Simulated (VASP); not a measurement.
# CsPbBr3 (Pm-3m) in VASP: further runs

Runs on CsPbBr3. Level: PBEsol. Tasks: single point.

Program: VASP 6.6.1. These are calculated values, not measurements. Logs are shortened: lines on timing, memory, paths and dates and some standing lists are left out, and cuts for length are marked.

## 1. The cell of the first run

It takes space group Pm-3m (No. 221, cubic). The conventional cell has a = 5.922 Å, b = 5.922 Å, c = 5.922 Å, α = 90.00°, β = 90.00°, γ = 90.00°. Within 5.5 Å of Cs (site symmetry m-3m) lie 12 Br at 4.19 Å and 8 Pb at 5.13 Å. Within 3.9 Å of Pb (site symmetry m-3m) lie 6 Br at 2.96 Å. Br (site symmetry 4/mmm) has 2 Pb at 2.96 Å within 3.9 Å.

## 2. Single point, PBEsol

INCAR reads:

```
PREC = Accurate
ENCUT = 500
EDIFF = 1E-6
ISMEAR = 0
SIGMA = 0.01
LREAL = False
LASPH = True
NELM = 120
ALGO = Normal
ISIF = 2
LWAVE = False
LCHARG = False
GGA = PS
NBANDS = 30
GGA_COMPAT = False
```

KPOINTS reads:

```
regular mesh
0
Gamma
  4 4 4
```

POSCAR reads:

```
CsPbBr3
1.0
    5.9217207266      0.0000000000      0.0000000000
    0.0000000000      5.9217207266      0.0000000000
    0.0000000000      0.0000000000      5.9217207266
Cs Pb Br
1 1 3
Direct
    0.0000000000      0.0000000000      0.0000000000
    0.5000000000      0.5000000000      0.5000000000
    0.0000000000      0.5000000000      0.5000000000
    0.5000000000      0.0000000000      0.5000000000
    0.5000000000      0.5000000000      0.0000000000
```

Potentials or basis: VASP PAW PBE potentials, release 64 (Cs_sv, Pb_d, Br).

The run is started by

```sh
> cat potpaw_PBE.64/Cs_sv/POTCAR potpaw_PBE.64/Pb_d/POTCAR potpaw_PBE.64/Br/POTCAR > POTCAR
> mpirun -np 1 vasp_std > vasp.out
```

OUTCAR:

```text
PREC = Accurate
   ENCUT = 500
   EDIFF = 1E-6
   ISMEAR = 0
   LREAL = False
   LASPH = True
   NELM = 120
   ISIF = 2
   GGA = PS

 ion  position               nearest neighbor table
   1  0.000  0.000  0.000-
   2  0.500  0.500  0.500-   3 2.96   4 2.96   5 2.96   5 2.96   4 2.96   3 2.96
   3  0.000  0.500  0.500-   2 2.96   2 2.96
   4  0.500  0.000  0.500-   2 2.96   2 2.96
   5  0.500  0.500  0.000-   2 2.96   2 2.96

  LATTYP: Found a simple cubic cell.
 ALAT       =     5.9217207266

  Lattice vectors:

 A1 = (   5.9217207266,   0.0000000000,   0.0000000000)
 A2 = (   0.0000000000,   5.9217207266,   0.0000000000)
 A3 = (   0.0000000000,   0.0000000000,   5.9217207266)

Analysis of symmetry for initial positions (statically):
=====================================================================
 Subroutine PRICEL returns:
 Original cell was already a primitive cell.

 Routine SETGRP: Setting up the symmetry group for a
 simple cubic supercell.

 Subroutine GETGRP returns: Found 48 space group operations
 (whereof 48 operations were pure point group operations)
 out of a pool of 48 trial point group operations.

The static configuration has the point symmetry O_h .

Analysis of symmetry for dynamics (positions and initial velocities):
=====================================================================
 Subroutine PRICEL returns:
 Original cell was already a primitive cell.

 Routine SETGRP: Setting up the symmetry group for a
 simple cubic supercell.

 Subroutine GETGRP returns: Found 48 space group operations
 (whereof 48 operations were pure point group operations)
 out of a pool of 48 trial point group operations.

The dynamic configuration has the point symmetry O_h .

 Subroutine INISYM returns: Found 48 space group operations
 (whereof 48 operations are pure point group operations),
 and found     1 'primitive' translations

----------------------------------------------------------------------------------------

                                     Primitive cell

  volume of cell :     207.6557

  direct lattice vectors                    reciprocal lattice vectors
     5.921720727  0.000000000  0.000000000     0.168869835  0.000000000  0.000000000
     0.000000000  5.921720727  0.000000000     0.000000000  0.168869835  0.000000000
     0.000000000  0.000000000  5.921720727     0.000000000  0.000000000  0.168869835

  length of vectors
     5.921720727  5.921720727  5.921720727     0.168869835  0.168869835  0.168869835

  position of ions in fractional coordinates (direct lattice)
     0.000000000  0.000000000  0.000000000
     0.500000000  0.500000000  0.500000000
     0.000000000  0.500000000  0.500000000
     0.500000000  0.000000000  0.500000000
     0.500000000  0.500000000  0.000000000

  ion indices of the primitive-cell ions
   primitive index   ion index
                 1           1
                 2           2
                 3           3
                 4           4
                 5           5

----------------------------------------------------------------------------------------

 KPOINTS: regular mesh

Automatic generation of k-mesh.
 Grid dimensions read from file:
 generate k-points for:    4    4    4

 Generating k-lattice:

  Cartesian coordinates                     Fractional coordinates (reciprocal lattice)
     0.042217459  0.000000000  0.000000000     0.250000000  0.000000000  0.000000000
     0.000000000  0.042217459  0.000000000     0.000000000  0.250000000  0.000000000
     0.000000000  0.000000000  0.042217459     0.000000000  0.000000000  0.250000000

  Length of vectors
     0.042217459  0.042217459  0.042217459

  Shift w.r.t. Gamma in fractional coordinates (k-lattice)
     0.000000000  0.000000000  0.000000000

 Subroutine IBZKPT returns following result:
 ===========================================

 Found     10 irreducible k-points:

 Following reciprocal coordinates:
            Coordinates               Weight
  0.000000  0.000000  0.000000      1.000000
  0.250000  0.000000  0.000000      6.000000
  0.500000  0.000000  0.000000      3.000000
  0.250000  0.250000  0.000000     12.000000
  0.500000  0.250000  0.000000     12.000000
  0.500000  0.500000  0.000000      3.000000
  0.250000  0.250000  0.250000      8.000000
  0.500000  0.250000  0.250000     12.000000
  0.500000  0.500000  0.250000      6.000000
  0.500000  0.500000  0.500000      1.000000
   k-points           NKPTS =     10   k-points in BZ     NKDIM =     10   number of bands    NBANDS=     30
   number of dos      NEDOS =    301   number of ions     NIONS =      5
   total plane-waves  NPLWV = 110592
   dimension x,y,z NGX =    48 NGY =   48 NGZ =   48
   dimension x,y,z NGXF=    96 NGYF=   96 NGZF=   96
   ions per type =               1   1   3
   NGX,Y,Z   is equivalent  to a cutoff of  13.48, 13.48, 13.48 a.u.
   NGXF,Y,Z  is equivalent  to a cutoff of  26.95, 26.95, 26.95 a.u.
 SYSTEM =  unknown system
   PREC   = accura    normal or accurate (medium, high low for compatibility)
   ISTART =      0    job   : 0-new  1-cont  2-samecut
   ICHARG =      2    charge: 1-file 2-atom 10-const
   ISPIN  =      1    spin polarized calculation?
   LNONCOLLINEAR =      F non collinear calculations
   LSORBIT =      F    spin-orbit coupling
   LASPH  =      T    aspherical Exc in radial PAW
   ENCUT  =  500.0 eV  36.75 Ry    6.06 a.u.  10.80 10.80 10.80*2*pi/ulx,y,z
   NELM   =    120;   NELMIN=  2; NELMDL= -5     # of ELM steps
   EDIFF  = 0.1E-05   stopping-criterion for ELM
   LREAL  =      F    real-space projection
   EDIFFG = 0.1E-04   stopping-criterion for IOM
   NSW    =      0    number of steps for IOM
   IBRION =     -1    ionic relax: 0-MD 1-quasi-New 2-CG
   NFREE  =      0    steps in history (QN), initial steepest desc. (CG)
   ISIF   =      2    stress and relaxation
   ISYM   =      2    0-nonsym 1-usesym 2-fastsym
   POTIM  = 0.5000    time-step for ionic-motion
   TEBEG  =    0.0;   TEEND  =   0.0 temperature during run
   PSTRESS=    0.0 pullay stress
   NELECT =      44.0000    total number of electrons
   NUPDOWN=      -1.0000    fix difference up-down
   EMIN   =  10.00;   EMAX   =-10.00  energy-range for DOS
   EFERMI =   0.00;   METHOD = LEGACY
   ISMEAR =     0;   SIGMA  =   0.01  broadening in eV -4-tet -1-fermi 0-gaus
   EFERMI_NEDOS =   21; number of points for ismear=-14 and -15
   IALGO  =     38    algorithm
   IMIX   =      4    mixing-type and parameters
     AMIX     =   0.40;   BMIX     =  1.00
     AMIX_MAG =   1.60;   BMIX_MAG =  1.00
  volume/ion in A,a.u.               =      41.53       280.27
  Fermi-wavevector in a.u.,A,eV,Ry     =   0.975988  1.844350 12.960264  0.952553
  Thomas-Fermi vector in A             =   2.106571
   LORBIT       =      0    0 simple, 1 ext, 2 COOP (PROOUT), +10 PAW based schemes
   GGA     = PS    functional components
   LHFCALC =     F    Hartree Fock is set to
   AEXX    =    0.0000 exact exchange contribution
   IVDW    =     0    specifies the selected vdW correction
   LEPSILON=     F    determine dielectric tensor
   LRPA    =     F    only Hartree local field effects (RPA)
 non-spin polarized calculation
 Gauss-broadening in eV      SIGMA  =   0.01
  energy-cutoff  :      500.00
  volume of cell :      207.66
 maximum number of plane-waves:      5294
 NGX is ok and might be reduce to    48

 number of electron      43.9999992 magnetization

 Free energy of the ion-electron system (eV)
  ---------------------------------------------------
  ext. energy  EPLUGINS =         0.00000000
  ---------------------------------------------------
  free energy    TOTEN  =       -16.76931977 eV

  energy without entropy =      -16.76931977  energy(sigma->0) =      -16.76931977

 E-fermi :   0.9556     XC(G=0):  -7.7029

 val. band max:        0.9028691394   @ k =   0.5000   0.5000   0.5000
 cond. band min:       2.4295994912   @ k =   0.5000   0.5000   0.5000
 fundamental gap:      1.5267303518
 Fermi energy:         0.9555851743

 k-point     1 :       0.0000    0.0000    0.0000
  band No.  band energies     occupation
      1     -20.4300      2.00000
      2     -15.8237      2.00000
      3     -15.8237      2.00000
      4     -15.6782      2.00000
      5     -15.6782      2.00000
      6     -15.6782      2.00000
[... 22 lines left out ...]
     29       6.7882      0.00000
     30       6.7882      0.00000

 k-point     2 :       0.2500    0.0000    0.0000
  band No.  band energies     occupation
      1     -20.4295      2.00000
      2     -15.8237      2.00000
      3     -15.7955      2.00000
      4     -15.6786      2.00000
      5     -15.6786      2.00000
      6     -15.6782      2.00000
[... 22 lines left out ...]
     29       6.0703      0.00000
     30       6.8262      0.00000

 k-point     3 :       0.5000    0.0000    0.0000
  band No.  band energies     occupation
      1     -20.4291      2.00000
      2     -15.8236      2.00000
      3     -15.7667      2.00000
      4     -15.6791      2.00000
      5     -15.6791      2.00000
      6     -15.6782      2.00000
[... 22 lines left out ...]
     29       6.3941      0.00000
     30       7.2071      0.00000

 k-point     4 :       0.2500    0.2500    0.0000
  band No.  band energies     occupation
      1     -20.4291      2.00000
      2     -15.8099      2.00000
      3     -15.7802      2.00000
      4     -15.6791      2.00000
      5     -15.6786      2.00000
      6     -15.6786      2.00000
[... 22 lines left out ...]
     29       6.4010      0.00000
     30       6.7835      0.00000

 k-point     5 :       0.5000    0.2500    0.0000
  band No.  band energies     occupation
      1     -20.4287      2.00000
      2     -15.8062      2.00000
      3     -15.7541      2.00000
      4     -15.6795      2.00000
      5     -15.6791      2.00000
      6     -15.6786      2.00000
[... 22 lines left out ...]
     29       6.6795      0.00000
     30       7.0570      0.00000

 k-point     6 :       0.5000    0.5000    0.0000
  band No.  band energies     occupation
      1     -20.4283      2.00000
      2     -15.7966      2.00000
      3     -15.7329      2.00000
      4     -15.6800      2.00000
      5     -15.6791      2.00000
      6     -15.6791      2.00000
[... 22 lines left out ...]
     29       7.0607      0.00000
     30       7.0957      0.00000

 k-point     7 :       0.2500    0.2500    0.2500
  band No.  band energies     occupation
      1     -20.4287      2.00000
      2     -15.7802      2.00000
      3     -15.7802      2.00000
      4     -15.6791      2.00000
      5     -15.6791      2.00000
      6     -15.6791      2.00000
[... 22 lines left out ...]
     29       6.8890      0.00000
     30       6.8890      0.00000

 k-point     8 :       0.5000    0.2500    0.2500
  band No.  band energies     occupation
      1     -20.4283      2.00000
      2     -15.7801      2.00000
      3     -15.7495      2.00000
      4     -15.6795      2.00000
      5     -15.6795      2.00000
      6     -15.6791      2.00000
[... 22 lines left out ...]
     29       6.7144      0.00000
     30       6.7381      0.00000

 k-point     9 :       0.5000    0.5000    0.2500
  band No.  band energies     occupation
      1     -20.4279      2.00000
      2     -15.7652      2.00000
      3     -15.7329      2.00000
      4     -15.6800      2.00000
      5     -15.6795      2.00000
      6     -15.6795      2.00000
[... 22 lines left out ...]
     29       6.4105      0.00000
     30       6.9562      0.00000

 k-point    10 :       0.5000    0.5000    0.5000
  band No.  band energies     occupation
      1     -20.4276      2.00000
      2     -15.7328      2.00000
      3     -15.7328      2.00000
      4     -15.6800      2.00000
      5     -15.6800      2.00000
      6     -15.6800      2.00000
[... 22 lines left out ...]
     29       6.1588      0.00000
     30       7.3947      0.00000

------------------------ aborting loop because EDIFF is reached ----------------------------------------

  FORCE on cell =-STRESS in cart. coord.  units (eV):
  Direction    XX          YY          ZZ          XY          YZ          ZX
  --------------------------------------------------------------------------------------
  -------------------------------------------------------------------------------------
  Total       -0.5473707     -0.5473707     -0.5473707     -0.0000000      0.0000000     -0.0000000
  in kB       -4.2232654     -4.2232654     -4.2232654     -0.0000000      0.0000000     -0.0000000
  external PRESSURE =      -4.2232654 kB  Pullay stress =       0.0000000 kB

 VOLUME and BASIS-vectors are now :
 -----------------------------------------------------------------------------
  energy-cutoff  :      500.00
  volume of cell :      207.66
      direct lattice vectors                 reciprocal lattice vectors
     5.921720727  0.000000000  0.000000000     0.168869835  0.000000000  0.000000000
     0.000000000  5.921720727  0.000000000     0.000000000  0.168869835  0.000000000
     0.000000000  0.000000000  5.921720727     0.000000000  0.000000000  0.168869835

 POSITION                                       TOTAL-FORCE (eV/Angst)
 -----------------------------------------------------------------------------------
      0.00000      0.00000      0.00000         0.000000      0.000000      0.000000
      2.96086      2.96086      2.96086         0.000000      0.000000      0.000000
      0.00000      2.96086      2.96086         0.000000      0.000000      0.000000
      2.96086      0.00000      2.96086         0.000000      0.000000      0.000000
      2.96086      2.96086      0.00000         0.000000      0.000000      0.000000
 -----------------------------------------------------------------------------------
    total drift:                                0.000000     -0.000000     -0.000000

  FREE ENERGIE OF THE ION-ELECTRON SYSTEM (eV)
  ---------------------------------------------------
  free  energy   TOTEN  =       -16.7693197690 eV

  energy  without entropy=      -16.7693197690  energy(sigma->0) =      -16.76931977
```

Wall time 60 s (1 thread of Intel Xeon 8481C, shared host); peak memory 0.34 GiB.

Results:

```
Free energy            : -16.7693 eV
Pressure               : -0.4 GPa
Band gap on the k mesh : 1.53 eV
```

Caveat: the PAW data sets were made with another functional, which shifts forces and pressure a little; spin-orbit coupling is left out, which moves the levels of the heavy elements. A k mesh can miss the band edges.

## 3. Single point, PBEsol

This run uses another cell than the first one, of 42.61 Å³/atom.

INCAR: that of step 2 with these lines changed.

```diff
@@ -11,4 +11,6 @@
 LWAVE = False
-LCHARG = False
+LCHARG = True
 GGA = PS
+LELF = True
+LVHAR = True
 NBANDS = 30
```

KPOINTS is that of step 2.

POSCAR: that of step 2 with these lines changed.

```diff
@@ -2,5 +2,5 @@
 1.0
-    5.9217207266      0.0000000000      0.0000000000
-    0.0000000000      5.9217207266      0.0000000000
-    0.0000000000      0.0000000000      5.9217207266
+    5.9725534338      0.0000000000      0.0000000000
+    0.0000000000      5.9725534338      0.0000000000
+    0.0000000000      0.0000000000      5.9725534338
 Cs Pb Br
```

Potentials or basis: VASP PAW PBE potentials, release 64 (Cs_sv, Pb_d, Br).

The run is started by

```sh
> cat potpaw_PBE.64/Cs_sv/POTCAR potpaw_PBE.64/Pb_d/POTCAR potpaw_PBE.64/Br/POTCAR > POTCAR
> mpirun -np 1 vasp_std > vasp.out
```

It took 84 s on 1 thread of Intel Xeon 8481C, shared host; peak memory 0.34 GiB.

It converged, with:

```
Free energy            : -16.7478 eV
Pressure               : -0.9 GPa
Band gap on the k mesh : 1.62 eV
```

Levels at points of the mesh, in eV from the valence-band top:
| k point | band 18 | band 19 | band 20 | band 21 | band 22 | band 23 | band 24 | band 25 | band 26 | band 27 |
| --- | --- | --- | --- | --- | --- | --- | --- | --- | --- | --- |
| (0.00, 0.00, 0.00) | -1.81 | -1.81 | -1.72 | -1.72 | -1.72 | 3.13 | 4.36 | 4.36 | 5.08 | 5.08 |
| (0.50, 0.00, 0.00) | -1.95 | -1.93 | -1.81 | -1.81 | -1.26 | 2.59 | 4.57 | 5.15 | 5.24 | 5.24 |
| (0.50, 0.50, 0.00) | -2.02 | -2.02 | -1.98 | -1.37 | -0.62 | 2.14 | 2.14 | 4.84 | 5.33 | 5.64 |
| (0.50, 0.50, 0.50) | -1.97 | -1.36 | -1.36 | -1.36 | 0.00 | 1.62 | 1.62 | 1.62 | 4.65 | 5.38 |

Caveat: the PAW data sets were made with another functional, which shifts forces and pressure a little; spin-orbit coupling is left out, which moves the levels of the heavy elements. A k mesh can miss the band edges.
